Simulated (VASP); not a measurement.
# WS2 (2H sheet) in VASP: notebook, part 2 of 2

VASP 6.6.1.

## (3) Single point, PBEsol

INCAR reads:

```
PREC     = Accurate       # precision mode
ENCUT    = 520            # plane-wave cutoff, eV
EDIFF    = 1E-7           # SCF threshold, eV
ISMEAR   = 0              # smearing method
SIGMA    = 0.02           # smearing width, eV
LREAL    = False          # projectors in reciprocal space
LASPH    = True           # aspherical terms in the spheres
NELM     = 80             # most SCF steps
ALGO     = Normal         # electronic algorithm
ISIF     = 2              # what is computed and relaxed
LWAVE    = False          # write WAVECAR
LCHARG   = True           # write CHGCAR
LDIPOL   = True         
IDIPOL   = 3            
DIPOL    = 0.5 0.5 0.298
GGA      = PS             # functional
LELF     = True           # ELF
LVHAR    = True         
LVACPOTAV= True         
NBANDS   = 20             # bands
```

KPOINTS reads:

```
Automatic mesh
0
Gamma
  12 12 1
```

POSCAR reads:

```
WS2
1.0
    3.1455172623      0.0000000000      0.0000000000
   -1.5727586312      2.7240978572      0.0000000000
    0.0000000000      0.0000000000     30.2307973600
W S
1 2
Direct
    0.3333333333      0.6666666667      0.2977096467
    0.6666666667      0.3333333333      0.3495436088
    0.6666666667      0.3333333333      0.2458756845
```

Potentials or basis: VASP PAW PBE potentials, release 64 (W_sv, S).

Started as:

```
> cat potpaw_PBE.64/W_sv/POTCAR potpaw_PBE.64/S/POTCAR > POTCAR
> mpirun -np 1 vasp_std > vasp.out
```

OUTCAR:

```text
PREC = Accurate
   ENCUT = 520
   EDIFF = 1E-7
   ISMEAR = 0
   LREAL = False
   LASPH = True
   NELM = 80
   ISIF = 2
   GGA = PS

 ion  position               nearest neighbor table
   1  0.333  0.667  0.298-   2 2.40   2 2.40   2 2.40   3 2.40   3 2.40   3 2.40
   2  0.667  0.333  0.350-   1 2.40   1 2.40   1 2.40
   3  0.667  0.333  0.246-   1 2.40   1 2.40   1 2.40

  LATTYP: Found a hexagonal cell.
 ALAT       =     3.1455172623
 C/A-ratio  =     9.6107555099

  Lattice vectors:

 A1 = (   3.1455172623,   0.0000000000,   0.0000000000)
 A2 = (  -1.5727586312,   2.7240978572,   0.0000000000)
 A3 = (   0.0000000000,   0.0000000000,  30.2307973600)

Analysis of symmetry for initial positions (statically):
=====================================================================
 Subroutine PRICEL returns:
 Original cell was already a primitive cell.

 Routine SETGRP: Setting up the symmetry group for a
 hexagonal supercell.

 Subroutine GETGRP returns: Found 12 space group operations
 (whereof  6 operations were pure point group operations)
 out of a pool of 24 trial point group operations.

The static configuration has the point symmetry C_3v.
 The point group associated with its full space group is D_3h.

Analysis of symmetry for dynamics (positions and initial velocities):
=====================================================================
 Subroutine PRICEL returns:
 Original cell was already a primitive cell.

 Routine SETGRP: Setting up the symmetry group for a
 hexagonal supercell.

 Subroutine GETGRP returns: Found 12 space group operations
 (whereof  6 operations were pure point group operations)
 out of a pool of 24 trial point group operations.

The dynamic configuration has the point symmetry C_3v.
 The point group associated with its full space group is D_3h.

 Subroutine INISYM returns: Found 12 space group operations
 (whereof  6 operations are pure point group operations),
 and found     1 'primitive' translations

----------------------------------------------------------------------------------------

                                     Primitive cell

  volume of cell :     259.0385

  direct lattice vectors                    reciprocal lattice vectors
     3.145517262  0.000000000  0.000000000     0.317912736  0.183547004  0.000000000
    -1.572758631  2.724097857  0.000000000     0.000000000  0.367094008  0.000000000
     0.000000000  0.000000000 30.230797360     0.000000000  0.000000000  0.033078850

  length of vectors
     3.145517262  3.145517262 30.230797360     0.367094008  0.367094008  0.033078850

  position of ions in fractional coordinates (direct lattice)
     0.333333333  0.666666667  0.297709647
     0.666666667  0.333333333  0.349543609
     0.666666667  0.333333333  0.245875684

  ion indices of the primitive-cell ions
   primitive index   ion index
                 1           1
                 2           2
                 3           3

----------------------------------------------------------------------------------------

 KPOINTS: Automatic mesh

Automatic generation of k-mesh.
 Grid dimensions read from file:
 generate k-points for:   12   12    1

[... 22 lines left out ...]
  0.166667  0.000000  0.000000      6.000000
  0.250000 -0.000000  0.000000      6.000000
  0.333333  0.000000  0.000000      6.000000
  0.416667  0.000000  0.000000      6.000000
[... 11 lines left out ...]
  0.333333  0.250000  0.000000     12.000000
  0.333333  0.333333  0.000000      2.000000
   k-points           NKPTS =     19   k-points in BZ     NKDIM =     19   number of bands    NBANDS=     20
   number of dos      NEDOS =    301   number of ions     NIONS =      3
   total plane-waves  NPLWV = 138240
   dimension x,y,z NGX =    24 NGY =   24 NGZ =  240
   dimension x,y,z NGXF=    48 NGYF=   48 NGZF=  480
   ions per type =               1   2
   NGX,Y,Z   is equivalent  to a cutoff of  12.68, 12.68, 13.20 a.u.
   NGXF,Y,Z  is equivalent  to a cutoff of  25.37, 25.37, 26.40 a.u.
 SYSTEM =  unknown system
   PREC   = accura    normal or accurate (medium, high low for compatibility)
   ISTART =      0    job   : 0-new  1-cont  2-samecut
   ICHARG =      2    charge: 1-file 2-atom 10-const
   ISPIN  =      1    spin polarized calculation?
   LNONCOLLINEAR =      F non collinear calculations
   LSORBIT =      F    spin-orbit coupling
   LASPH  =      T    aspherical Exc in radial PAW
   ENCUT  =  520.0 eV  38.22 Ry    6.18 a.u.   5.85  5.85 56.21*2*pi/ulx,y,z
   NELM   =     80;   NELMIN=  2; NELMDL= -5     # of ELM steps
   EDIFF  = 0.1E-06   stopping-criterion for ELM
   LREAL  =      F    real-space projection
   EDIFFG = 0.1E-05   stopping-criterion for IOM
   NSW    =      0    number of steps for IOM
   IBRION =     -1    ionic relax: 0-MD 1-quasi-New 2-CG
   NFREE  =      0    steps in history (QN), initial steepest desc. (CG)
   ISIF   =      2    stress and relaxation
   ISYM   =      2    0-nonsym 1-usesym 2-fastsym
   POTIM  = 0.5000    time-step for ionic-motion
   TEBEG  =    0.0;   TEEND  =   0.0 temperature during run
   PSTRESS=    0.0 pullay stress
   NELECT =      26.0000    total number of electrons
   NUPDOWN=      -1.0000    fix difference up-down
   EMIN   =  10.00;   EMAX   =-10.00  energy-range for DOS
   EFERMI =   0.00;   METHOD = LEGACY
   ISMEAR =     0;   SIGMA  =   0.02  broadening in eV -4-tet -1-fermi 0-gaus
   EFERMI_NEDOS =   21; number of points for ismear=-14 and -15
   IALGO  =     38    algorithm
   IMIX   =      4    mixing-type and parameters
     AMIX     =   0.40;   BMIX     =  1.00
     AMIX_MAG =   1.60;   BMIX_MAG =  1.00
  volume/ion in A,a.u.               =      86.35       582.69
  Fermi-wavevector in a.u.,A,eV,Ry     =   0.760813  1.437728  7.875544  0.578836
  Thomas-Fermi vector in A             =   1.859914
   LORBIT       =      0    0 simple, 1 ext, 2 COOP (PROOUT), +10 PAW based schemes
   GGA     = PS    functional components
   LHFCALC =     F    Hartree Fock is set to
   AEXX    =    0.0000 exact exchange contribution
   IVDW    =     0    specifies the selected vdW correction
   LEPSILON=     F    determine dielectric tensor
   LRPA    =     F    only Hartree local field effects (RPA)
 non-spin polarized calculation
 Gauss-broadening in eV      SIGMA  =   0.02
  energy-cutoff  :      520.00
  volume of cell :      259.04
 maximum number of plane-waves:      7014
 NGX is ok and might be reduce to    24
   NGX = 11   NGY = 11   NGZ =113

 dipolmoment           0.000000      0.000000      0.000000 electrons x Angstroem

 number of electron      25.9999995 magnetization

 dipolmoment           0.000000      0.000000     -0.000000 electrons x Angstroem

 Free energy of the ion-electron system (eV)
  ---------------------------------------------------
  ext. energy  EPLUGINS =         0.00000000
  ---------------------------------------------------
  free energy    TOTEN  =       -25.24807497 eV

  energy without entropy =      -25.24807497  energy(sigma->0) =      -25.24807497

 E-fermi :  -2.9699     XC(G=0):  -2.5951

 val. band max:       -3.1484338508   @ k =   0.3333   0.3333   0.0000
 cond. band min:      -1.2062993876   @ k =   0.3333   0.3333   0.0000
 fundamental gap:      1.9421344633
 Fermi energy:        -2.9699070829

 k-point     1 :       0.0000    0.0000    0.0000
  band No.  band energies     occupation
      1     -77.0536      2.00000
      2     -41.3322      2.00000
      3     -41.1373      2.00000
      4     -41.1373      2.00000
      5     -18.0405      2.00000
      6     -16.3473      2.00000
[... 426 lines left out ...]
     19       4.0477      0.00000
     20       6.2255      0.00000

------------------------ aborting loop because EDIFF is reached ----------------------------------------

 vacuum level on the upper side and lower side of the slab       (xc-potential included)        -0.113        -0.114

  FORCE on cell =-STRESS in cart. coord.  units (eV):
  Direction    XX          YY          ZZ          XY          YZ          ZX
  --------------------------------------------------------------------------------------
  -------------------------------------------------------------------------------------
  Total        0.0441397      0.0441397      0.0371751     -0.0000000      0.0000000      0.0000000
  in kB        0.2730079      0.2730079      0.2299317     -0.0000000      0.0000000      0.0000000
  external PRESSURE =       0.2586492 kB  Pullay stress =       0.0000000 kB

 VOLUME and BASIS-vectors are now :
 -----------------------------------------------------------------------------
  energy-cutoff  :      520.00
  volume of cell :      259.04
      direct lattice vectors                 reciprocal lattice vectors
     3.145517262  0.000000000  0.000000000     0.317912736  0.183547004  0.000000000
    -1.572758631  2.724097857  0.000000000     0.000000000  0.367094008  0.000000000
     0.000000000  0.000000000 30.230797360     0.000000000  0.000000000  0.033078850

 POSITION                                       TOTAL-FORCE (eV/Angst)
 -----------------------------------------------------------------------------------
     -0.00000      1.81607      9.00000         0.000000     -0.000000      0.000000
      1.57276      0.90803     10.56698        -0.000000      0.000000      0.020647
      1.57276      0.90803      7.43302        -0.000000      0.000000     -0.020647
 -----------------------------------------------------------------------------------
    total drift:                                0.000000     -0.000000     -0.000009

  FREE ENERGIE OF THE ION-ELECTRON SYSTEM (eV)
  ---------------------------------------------------
  free  energy   TOTEN  =       -25.2480749657 eV

  energy  without entropy=      -25.2480749657  energy(sigma->0) =      -25.24807497

 vacuum level on the upper side and lower side of the slab         2.557         2.557
```

Wall time 1.7 min (1 thread of Intel Xeon 6975P-C (Granite Rapids), shared host); peak memory 0.4 GiB.

Results:

```yaml
Free_energy: -25.2481 eV
Largest_force: 0.021 eV/Å
Band_gap_on_the_k_mesh: 1.94 eV, direct
Ionisation_potential_of_the_upper_face: 5.71 eV
```

Forces on the atoms (eV/Å):
```
W    0.000  0.000  0.000
S    0.000  0.000  0.021
S    0.000  0.000 -0.021
```

Levels at points of the mesh, in eV from the valence-band top:
```csv
k point,band 10,band 11,band 12,band 13,band 14,band 15,band 16,band 17
"(0.00, 0.00, 0.00)",-2.20,-1.57,-1.57,-0.14,2.99,2.99,3.17,3.17
"(0.50, 0.00, 0.00)",-3.44,-2.19,-1.19,-0.97,3.01,3.43,4.09,4.86
```

Caveat: the PAW data sets were made with another functional, which shifts forces and pressure a little; spin-orbit coupling is left out, which moves the levels of the heavy elements.
